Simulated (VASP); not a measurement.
Crystal: AgPdCl3.

```
Ag Pd Cl
1.0
     6.74067    0.00000    0.00000
    -3.37033    5.83759    0.00000
     0.00000    0.00000    5.75890
Ag Pd Cl
2 2 6
Direct
  0.00000 0.00000 0.50000
  0.00000 0.00000 0.00000
  0.33333 0.66667 0.75000
  0.66667 0.33333 0.25000
  0.14600 0.29200 0.25000
  0.85400 0.14600 0.75000
  0.85400 0.70800 0.75000
  0.14600 0.85400 0.25000
  0.70800 0.85400 0.25000
  0.29200 0.14600 0.75000
```

```yaml
Program: VASP 6.6.1
Task: relaxation of cell and atoms
Functional: PBE
Potentials_or_basis: VASP PAW PBE potentials, release 64 (Ag_sv_GW, Pd_sv_GW, Cl)
Cutoff: 630 eV
k_mesh: 3 × 3 × 4
Occupations: gaussian, width 0.1 eV
Spin: no spin polarisation
```

At the start: pressure 22.1 GPa; volume 22.66 Å³/atom.

Task: How do energy, volume and symmetry change on relaxing?

Result: Over 14 steps the energy falls by 639.1 meV/atom and the volume is 23.51 Å³/atom (+3.7 %); space group P6_3/mmc (No. 194, to 0.1 Å) before and after.

Step by step:
| step | energy change (eV) | largest force (eV/Å) | pressure (GPa) | volume (Å³) |
| --- | --- | --- | --- | --- |
| 1 | 0.0000 | 6.1698 | 22.07 | 226.61 |
| 2 | -3.7161 | 0.7495 | -5.63 | 344.94 |
| 3 | -5.5773 | 0.4508 | -1.76 | 285.08 |
| 4 | -5.5811 | 0.5061 | -1.55 | 283.73 |
| 5 | -5.5818 | 0.5646 | -1.33 | 282.34 |
| 6 | -5.7395 | 0.5776 | -1.15 | 274.57 |
| 7 | -6.1362 | 0.5817 | -0.18 | 252.05 |
| 8 | -6.0490 | 0.0576 | 5.04 | 210.54 |
| 9 | -6.2782 | 0.5760 | 1.25 | 236.10 |
| 10 | -6.2950 | 0.4802 | 2.27 | 227.10 |
| 11 | -6.3664 | 0.0141 | 1.09 | 227.83 |
| 12 | -6.3664 | 0.0123 | 1.10 | 227.82 |
| 13 | -6.3852 | 0.0032 | 0.52 | 231.43 |
| 14 | -6.3910 | 0.0003 | -0.02 | 235.09 |

Final structure:
```yaml
crystal:
  lattice:
    - [6.62972, 0.00000, 0.00000]
    - [-3.31486, 5.74150, 0.00000]
    - [0.00000, 0.00000, 6.17622]
  atoms:
    - { symbol: Ag, position: [0.00000, 0.00000, 0.50000] }
    - { symbol: Ag, position: [0.00000, 0.00000, 0.00000] }
    - { symbol: Pd, position: [0.33333, 0.66667, 0.75000] }
    - { symbol: Pd, position: [0.66667, 0.33333, 0.25000] }
    - { symbol: Cl, position: [0.17875, 0.35751, 0.25000] }
    - { symbol: Cl, position: [0.82125, 0.17875, 0.75000] }
    - { symbol: Cl, position: [0.82125, 0.64249, 0.75000] }
    - { symbol: Cl, position: [0.17875, 0.82125, 0.25000] }
    - { symbol: Cl, position: [0.64249, 0.82125, 0.25000] }
    - { symbol: Cl, position: [0.35751, 0.17875, 0.75000] }
```

Timing: the PBE cell relaxation behind this (10 atoms in its input) took 40 min (wall time) on one MPI rank of AMD EPYC 9R45 (Zen 5). The command was `mpirun -np 1 vasp_std > vasp.out`. The host was shared, so the time is rough.
